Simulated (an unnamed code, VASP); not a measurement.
**SiC3: VASP beside the unnamed code**

```
Si C
1.0
     5.63473    0.00000    0.00000
    -2.81736    4.87982    0.00000
     0.00000    0.00000    7.29615
Si C
4 12
Direct
  0.66667 0.33333 0.25000
  0.00000 0.00000 0.25000
  0.33333 0.66667 0.75000
  0.00000 0.00000 0.75000
  0.62737 0.81369 0.25000
  0.48057 0.96114 0.25000
  0.18631 0.81369 0.25000
  0.18631 0.37263 0.25000
  0.03886 0.51943 0.25000
  0.48057 0.51943 0.25000
  0.81369 0.18631 0.75000
  0.51943 0.03886 0.75000
  0.37263 0.18631 0.75000
  0.51943 0.48057 0.75000
  0.81369 0.62737 0.75000
  0.96114 0.48057 0.75000
```

Alike in both runs: task single point; functional PBE; k mesh 6 × 6 × 4; occupations gaussian, width 0.1 eV; collinear spin.

|  | VASP | unnamed code |
| --- | --- | --- |
| version | VASP 6.6.1 | unnamed code |
| potentials or method | VASP PAW PBE potentials, release 64 (Si, C) | scalar-relativistic, plane waves, PAW |
| plane-wave cutoff (eV) | 600 | 420 |
| valence electrons in the cell | 64 | 64 |

VASP gave:

| Item | Value |
| --- | --- |
| gap on the k mesh at the Fermi level (eV) | none |
| pressure (GPa) | 0.0 |
| traceless stress, the component that is largest in VASP (GPa) | -0.16 |
| rms of the force components (eV/Å) | 0.019 |
| net moment per atom (μB) | 0.00 |

Problem. Estimate the unnamed code's values.

Solution. gap on the k mesh at the Fermi level (eV): none; pressure (GPa): 0.0; traceless stress, the component that is largest in VASP (GPa): -0.07; rms of the force components (eV/Å): 0.005; net moment per atom (μB): 0.00.

Atom by atom the forces differ by 0.023 eV/Å (rms over components). A gap of «none» marks a metal or a gap that the smearing closes. The unnamed code's warnings: seeded moment not kept.

How long it took:

|  | VASP | unnamed code |
| --- | --- | --- |
| wall time | not given | 59 s |
| run on | 1 core | 1 thread |
| processor | AMD EPYC 9755 | Arm Neoverse V2 |
| launch command | `mpirun -np 1 vasp_std > vasp.out` | `dft run input.yaml --threads 1 --pin off --max-ram 2560MiB --backend cpu --events-out ev --progress --plain --runs-dir out` |

Each run was timed once on a shared host, so it is rough. A run may also have computed things that aren't shown. The unnamed code was a development build. These times show the scale of the cost.
